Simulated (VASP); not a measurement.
# SiO (P2_13) in VASP: notebook

SiO is run at these levels: PBE; tasks: single point, relaxation of cell and atoms.

Program: VASP 6.6.1. These are calculated values, not measurements. Logs are shortened: lines on timing, memory, paths and dates and some standing lists are left out, and cuts for length are marked.

### 1 The cell of the first run

The structure is cubic, space group P2_13 (No. 198). Conventional cell: a = 4.358 Å, b = 4.358 Å, c = 4.358 Å, α = 90.00°, β = 90.00°, γ = 90.00°. Within 2.9 Å of Si (site symmetry 3) lie 7 O at 2.19 to 2.45 Å and 6 Si at 2.67 Å. O (site symmetry 3) has 7 Si at 2.19 to 2.45 Å and 6 O at 2.70 Å within 2.9 Å.

### 2 Single point, PBE

File INCAR:

```
SYSTEM = SiO
PREC     = Accurate       ! precision mode
ENCUT    = 520            ! plane-wave cutoff, eV
EDIFF    = 1E-7           ! SCF threshold, eV
ISMEAR   = 0              ! smearing method
SIGMA    = 0.1            ! smearing width, eV
LREAL    = .FALSE.        ! projectors in reciprocal space
LASPH    = .TRUE.         ! aspherical terms in the spheres
NELM     = 60             ! most SCF steps
ALGO     = Normal         ! electronic algorithm
ISIF     = 2              ! what is computed and relaxed
LWAVE    = .FALSE.        ! write WAVECAR
LCHARG   = .FALSE.        ! write CHGCAR
GGA      = PE             ! functional
NBANDS   = 30             ! bands
```

File KPOINTS:

```
Automatic mesh
0
G
  4 4 4
  0 0 0
```

File POSCAR:

```
SiO
1.0
    4.3584736334      0.0000000000      0.0000000000
    0.0000000000      4.3584736334      0.0000000000
    0.0000000000      0.0000000000      4.3584736334
Si O
4 4
Direct
    0.1340000000      0.1340000000      0.1340000000
    0.3660000000      0.8660000000      0.6340000000
    0.6340000000      0.3660000000      0.8660000000
    0.8660000000      0.6340000000      0.3660000000
    0.8445000000      0.8445000000      0.8445000000
    0.6555000000      0.1555000000      0.3445000000
    0.3445000000      0.6555000000      0.1555000000
    0.1555000000      0.3445000000      0.6555000000
```

Potentials or basis: VASP PAW PBE potentials, release 64 (Si, O).

Started as:

```bash
$ cat potpaw_PBE.64/Si/POTCAR potpaw_PBE.64/O/POTCAR > POTCAR
$ mpirun -np 1 vasp_std > vasp.out
```

OUTCAR:

```text
SYSTEM = SiO
   PREC = Accurate
   ENCUT = 520
   EDIFF = 1E-7
   ISMEAR = 0
   LREAL = .FALSE.
   LASPH = .TRUE.
   NELM = 60
   ISIF = 2
   GGA = PE

 ion  position               nearest neighbor table
   1  0.134  0.134  0.134-   5 2.19   6 2.28   7 2.28   8 2.28   7 2.45   8 2.45   6 2.45   3 2.67
                             4 2.67   2 2.67   2 2.67   4 2.67   3 2.67
   2  0.366  0.866  0.634-   6 2.19   5 2.28   7 2.28   8 2.28   7 2.45   8 2.45   5 2.45   1 2.67
                             1 2.67   3 2.67   3 2.67   4 2.67   4 2.67
   3  0.634  0.366  0.866-   7 2.19   6 2.28   5 2.28   8 2.28   8 2.45   6 2.45   5 2.45   1 2.67
                             4 2.67   2 2.67   2 2.67   4 2.67   1 2.67
   4  0.866  0.634  0.366-   8 2.19   6 2.28   7 2.28   5 2.28   6 2.45   5 2.45   7 2.45   1 2.67
                             3 2.67   2 2.67   1 2.67   2 2.67   3 2.67
   5  0.844  0.844  0.844-   1 2.19   2 2.28   3 2.28   4 2.28   3 2.45   4 2.45   2 2.45
   6  0.656  0.156  0.344-   2 2.19   1 2.28   3 2.28   4 2.28   3 2.45   4 2.45   1 2.45
   7  0.344  0.656  0.156-   3 2.19   2 2.28   1 2.28   4 2.28   4 2.45   2 2.45   1 2.45
   8  0.156  0.344  0.656-   4 2.19   2 2.28   3 2.28   1 2.28   2 2.45   1 2.45   3 2.45

  LATTYP: Found a simple cubic cell.
 ALAT       =     4.3584736334

  Lattice vectors:

 A1 = (   4.3584736334,   0.0000000000,   0.0000000000)
 A2 = (   0.0000000000,   4.3584736334,   0.0000000000)
 A3 = (   0.0000000000,   0.0000000000,   4.3584736334)

Analysis of symmetry for initial positions (statically):
=====================================================================
 Subroutine PRICEL returns:
 Original cell was already a primitive cell.

 Routine SETGRP: Setting up the symmetry group for a
 simple cubic supercell.

 Subroutine GETGRP returns: Found 12 space group operations
 (whereof  3 operations were pure point group operations)
 out of a pool of 48 trial point group operations.

The static configuration has the point symmetry C_3 .
 The point group associated with its full space group is T   .

Analysis of symmetry for dynamics (positions and initial velocities):
=====================================================================
 Subroutine PRICEL returns:
 Original cell was already a primitive cell.

 Routine SETGRP: Setting up the symmetry group for a
 simple cubic supercell.

 Subroutine GETGRP returns: Found 12 space group operations
 (whereof  3 operations were pure point group operations)
 out of a pool of 48 trial point group operations.

The dynamic configuration has the point symmetry C_3 .
 The point group associated with its full space group is T   .

 Subroutine INISYM returns: Found 12 space group operations
 (whereof  3 operations are pure point group operations),
 and found     1 'primitive' translations

----------------------------------------------------------------------------------------

                                     Primitive cell

  volume of cell :      82.7948

  direct lattice vectors                    reciprocal lattice vectors
     4.358473633  0.000000000  0.000000000     0.229438121  0.000000000  0.000000000
     0.000000000  4.358473633  0.000000000     0.000000000  0.229438121  0.000000000
     0.000000000  0.000000000  4.358473633     0.000000000  0.000000000  0.229438121

  length of vectors
     4.358473633  4.358473633  4.358473633     0.229438121  0.229438121  0.229438121

  position of ions in fractional coordinates (direct lattice)
     0.134000000  0.134000000  0.134000000
     0.366000000  0.866000000  0.634000000
     0.634000000  0.366000000  0.866000000
     0.866000000  0.634000000  0.366000000
     0.844500000  0.844500000  0.844500000
     0.655500000  0.155500000  0.344500000
     0.344500000  0.655500000  0.155500000
     0.155500000  0.344500000  0.655500000

  ion indices of the primitive-cell ions
   primitive index   ion index
                 1           1
                 2           2
                 3           3
                 4           4
                 5           5
                 6           6
                 7           7
                 8           8

----------------------------------------------------------------------------------------

 KPOINTS: Automatic mesh

Automatic generation of k-mesh.
 Grid dimensions read from file:
 generate k-points for:    4    4    4

 Generating k-lattice:

  Cartesian coordinates                     Fractional coordinates (reciprocal lattice)
     0.057359530  0.000000000  0.000000000     0.250000000  0.000000000  0.000000000
     0.000000000  0.057359530  0.000000000     0.000000000  0.250000000  0.000000000
     0.000000000  0.000000000  0.057359530     0.000000000  0.000000000  0.250000000

  Length of vectors
     0.057359530  0.057359530  0.057359530

  Shift w.r.t. Gamma in fractional coordinates (k-lattice)
     0.000000000  0.000000000  0.000000000

 Subroutine IBZKPT returns following result:
 ===========================================

 Found     11 irreducible k-points:

 Following reciprocal coordinates:
            Coordinates               Weight
  0.000000  0.000000  0.000000      1.000000
  0.250000  0.000000  0.000000      6.000000
  0.500000  0.000000  0.000000      3.000000
  0.250000  0.250000  0.000000     12.000000
  0.500000  0.250000  0.000000      6.000000
 -0.250000  0.500000  0.000000      6.000000
  0.500000  0.500000  0.000000      3.000000
  0.250000  0.250000  0.250000      8.000000
  0.500000  0.250000  0.250000     12.000000
  0.500000  0.500000  0.250000      6.000000
  0.500000  0.500000  0.500000      1.000000
   k-points           NKPTS =     11   k-points in BZ     NKDIM =     11   number of bands    NBANDS=     30
   number of dos      NEDOS =    301   number of ions     NIONS =      8
   total plane-waves  NPLWV =  32768
   dimension x,y,z NGX =    32 NGY =   32 NGZ =   32
   dimension x,y,z NGXF=    64 NGYF=   64 NGZF=   64
   ions per type =               4   4
   NGX,Y,Z   is equivalent  to a cutoff of  12.21, 12.21, 12.21 a.u.
   NGXF,Y,Z  is equivalent  to a cutoff of  24.41, 24.41, 24.41 a.u.
 SYSTEM =  SiO
   PREC   = accura    normal or accurate (medium, high low for compatibility)
   ISTART =      0    job   : 0-new  1-cont  2-samecut
   ICHARG =      2    charge: 1-file 2-atom 10-const
   ISPIN  =      1    spin polarized calculation?
   LNONCOLLINEAR =      F non collinear calculations
   LSORBIT =      F    spin-orbit coupling
   LASPH  =      T    aspherical Exc in radial PAW
   ENCUT  =  520.0 eV  38.22 Ry    6.18 a.u.   8.10  8.10  8.10*2*pi/ulx,y,z
   NELM   =     60;   NELMIN=  2; NELMDL= -5     # of ELM steps
   EDIFF  = 0.1E-06   stopping-criterion for ELM
   LREAL  =      F    real-space projection
   EDIFFG = 0.1E-05   stopping-criterion for IOM
   NSW    =      0    number of steps for IOM
   IBRION =     -1    ionic relax: 0-MD 1-quasi-New 2-CG
   NFREE  =      0    steps in history (QN), initial steepest desc. (CG)
   ISIF   =      2    stress and relaxation
   ISYM   =      2    0-nonsym 1-usesym 2-fastsym
   POTIM  = 0.5000    time-step for ionic-motion
   TEBEG  =    0.0;   TEEND  =   0.0 temperature during run
   PSTRESS=    0.0 pullay stress
   NELECT =      40.0000    total number of electrons
   NUPDOWN=      -1.0000    fix difference up-down
   EMIN   =  10.00;   EMAX   =-10.00  energy-range for DOS
   EFERMI =   0.00;   METHOD = LEGACY
   ISMEAR =     0;   SIGMA  =   0.10  broadening in eV -4-tet -1-fermi 0-gaus
   EFERMI_NEDOS =   21; number of points for ismear=-14 and -15
   IALGO  =     38    algorithm
   IMIX   =      4    mixing-type and parameters
     AMIX     =   0.40;   BMIX     =  1.00
     AMIX_MAG =   1.60;   BMIX_MAG =  1.00
  volume/ion in A,a.u.               =      10.35        69.84
  Fermi-wavevector in a.u.,A,eV,Ry     =   1.284578  2.427500 22.451519  1.650140
  Thomas-Fermi vector in A             =   2.416763
   LORBIT       =      0    0 simple, 1 ext, 2 COOP (PROOUT), +10 PAW based schemes
   GGA     = PE    functional components
   LHFCALC =     F    Hartree Fock is set to
   AEXX    =    0.0000 exact exchange contribution
   IVDW    =     0    specifies the selected vdW correction
   LEPSILON=     F    determine dielectric tensor
   LRPA    =     F    only Hartree local field effects (RPA)
 non-spin polarized calculation
 Gauss-broadening in eV      SIGMA  =   0.10
  energy-cutoff  :      520.00
  volume of cell :       82.79
 maximum number of plane-waves:      2272
   NGX = 17   NGY = 17   NGZ = 17

 number of electron      39.9999976 magnetization

 Free energy of the ion-electron system (eV)
  ---------------------------------------------------
  ext. energy  EPLUGINS =         0.00000000
  ---------------------------------------------------
  free energy    TOTEN  =       -41.73712615 eV

  energy without entropy =      -41.72084878  energy(sigma->0) =      -41.72898747

 E-fermi :   8.4581     XC(G=0): -11.7092

 val. band max:        8.4047941981   @ k =   0.2500   0.0000   0.0000
 cond. band min:       8.5017433558   @ k =   0.5000   0.5000   0.0000
 fundamental gap:      0.0969491578
 Fermi energy:         8.4580937631

 k-point     1 :       0.0000    0.0000    0.0000
  band No.  band energies     occupation
      1     -11.6543      2.00000
      2      -9.4346      2.00000
      3      -9.4346      2.00000
      4      -9.4346      2.00000
      5      -0.1696      2.00000
      6      -0.1696      2.00000
[... 22 lines left out ...]
     29      15.8041      0.00000
     30      17.1472      0.00000

 k-point     2 :       0.2500    0.0000    0.0000
  band No.  band energies     occupation
      1     -11.4019      2.00000
      2      -9.9631      2.00000
      3      -9.3753      2.00000
      4      -9.2432      2.00000
      5      -1.0990      2.00000
      6      -0.1854      2.00000
[... 289 lines left out ...]
 k-point    11 :       0.5000    0.5000    0.5000
  band No.  band energies     occupation
      1      -9.9349      2.00000
      2      -9.9349      2.00000
      3      -9.9349      2.00000
      4      -9.9349      2.00000
      5      -1.4522      2.00000
      6      -1.4522      2.00000
[... 22 lines left out ...]
     29      14.9919      0.00000
     30      14.9919      0.00000

------------------------ aborting loop because EDIFF is reached ----------------------------------------

  FORCE on cell =-STRESS in cart. coord.  units (eV):
  Direction    XX          YY          ZZ          XY          YZ          ZX
  --------------------------------------------------------------------------------------
  -------------------------------------------------------------------------------------
  Total        1.3563437      1.3563437      1.3563437     -0.0000000      0.0000000      0.0000000
  in kB       26.2468420     26.2468420     26.2468420     -0.0000000      0.0000000      0.0000000
  external PRESSURE =      26.2468420 kB  Pullay stress =       0.0000000 kB

 VOLUME and BASIS-vectors are now :
 -----------------------------------------------------------------------------
  energy-cutoff  :      520.00
  volume of cell :       82.79
      direct lattice vectors                 reciprocal lattice vectors
     4.358473633  0.000000000  0.000000000     0.229438121  0.000000000  0.000000000
     0.000000000  4.358473633  0.000000000     0.000000000  0.229438121  0.000000000
     0.000000000  0.000000000  4.358473633     0.000000000  0.000000000  0.229438121

 POSITION                                       TOTAL-FORCE (eV/Angst)
 -----------------------------------------------------------------------------------
      0.58404      0.58404      0.58404        -0.543997     -0.543997     -0.543997
      1.59520      3.77444      2.76327         0.543997      0.543997     -0.543997
      2.76327      1.59520      3.77444        -0.543997      0.543997      0.543997
      3.77444      2.76327      1.59520         0.543997     -0.543997      0.543997
      3.68073      3.68073      3.68073         0.486942      0.486942      0.486942
      2.85698      0.67774      1.50149        -0.486942     -0.486942      0.486942
      1.50149      2.85698      0.67774         0.486942     -0.486942     -0.486942
      0.67774      1.50149      2.85698        -0.486942      0.486942     -0.486942
 -----------------------------------------------------------------------------------
    total drift:                                0.000000     -0.000000     -0.000000

  FREE ENERGIE OF THE ION-ELECTRON SYSTEM (eV)
  ---------------------------------------------------
  free  energy   TOTEN  =       -41.7371261540 eV

  energy  without entropy=      -41.7208487798  energy(sigma->0) =      -41.72898747
```

It took 13 s on 1 thread of Intel Xeon 6975P-C (Granite Rapids), shared host; peak memory 0.17 GiB.

Results:

- Free energy: -41.7371 eV
- Pressure: 2.6 GPa
- Largest force: 0.942 eV/Å
- Band gap on the k mesh: zero (bands 20 and 21 overlap by 0.10 eV)

Forces on the atoms (eV/Å):
```
Si  -0.544 -0.544 -0.544
Si   0.544  0.544 -0.544
Si  -0.544  0.544  0.544
Si   0.544 -0.544  0.544
O    0.487  0.487  0.487
O   -0.487 -0.487  0.487
O    0.487 -0.487 -0.487
O   -0.487  0.487 -0.487
```

Caveat: the k points lie up to 0.36 Å⁻¹ apart.

### 3 Single point, PBE

This run uses another cell than the first one, of 13.62 Å³/atom.

File INCAR:

```
ALGO = Normal ; EDIFF = 1E-6
ENCUT = 520 ; GGA = PE
ISIF = 2 ; ISMEAR = 0
LASPH = T ; LCHARG = T
LELF = T ; LREAL = F
LVHAR = T ; LWAVE = F
NBANDS = 30 ; NELM = 100
PREC = Accurate ; SIGMA = 0.1
```

File KPOINTS:

```
k-points
0
Gamma
  4 4 4
```

File POSCAR:

```
SiO
1.0
    4.7764284325      0.0000000000      0.0000000000
    0.0000000000      4.7764284325      0.0000000000
    0.0000000000      0.0000000000      4.7764284325
Si O
4 4
Direct
    0.0308770635      0.0308770635      0.0308770635
    0.4691229365      0.9691229365      0.5308770635
    0.5308770635      0.4691229365      0.9691229365
    0.9691229365      0.5308770635      0.4691229365
    0.8334430749      0.8334430749      0.8334430749
    0.6665569251      0.1665569251      0.3334430749
    0.3334430749      0.6665569251      0.1665569251
    0.1665569251      0.3334430749      0.6665569251
```

Potentials or basis: VASP PAW PBE potentials, release 64 (Si, O).

Started as:

```bash
$ cat potpaw_PBE.64/Si/POTCAR potpaw_PBE.64/O/POTCAR > POTCAR
$ mpirun -np 1 vasp_std > vasp.out
```

Wall time 16 s (1 thread of Intel Xeon 6975P-C (Granite Rapids), shared host); peak memory 0.2 GiB.

It converged, with:

| Property | Result |
| --- | --- |
| Free energy | -48.5317 eV |
| Pressure | 0.3 GPa |
| Largest force | 0.133 eV/Å |
| Band gap on the k mesh | 1.89 eV (least direct gap 2.10 eV) |

Forces on the atoms (eV/Å):
```
Si   0.064  0.064  0.064
Si  -0.064 -0.064  0.064
Si   0.064 -0.064 -0.064
Si  -0.064  0.064 -0.064
O   -0.077 -0.077 -0.077
O    0.077  0.077 -0.077
O   -0.077  0.077  0.077
O    0.077 -0.077  0.077
```

Levels at points of the mesh, in eV from the valence-band top:
```csv
k point,band 18,band 19,band 20,band 21,band 22,band 23
"(0.00, 0.00, 0.00)",-0.18,-0.18,-0.18,3.19,3.19,3.19
"(0.50, 0.00, 0.00)",-0.99,-0.25,-0.25,2.21,2.21,4.50
"(0.50, 0.50, 0.00)",-1.13,-0.19,-0.19,3.23,3.23,3.58
"(0.50, 0.50, 0.50)",-0.72,-0.72,-0.72,3.19,3.19,3.19
```

(Part 1 of 2 ends here.)

The gap in the log of VASP goes by the Fermi energy; the results here count the filled bands.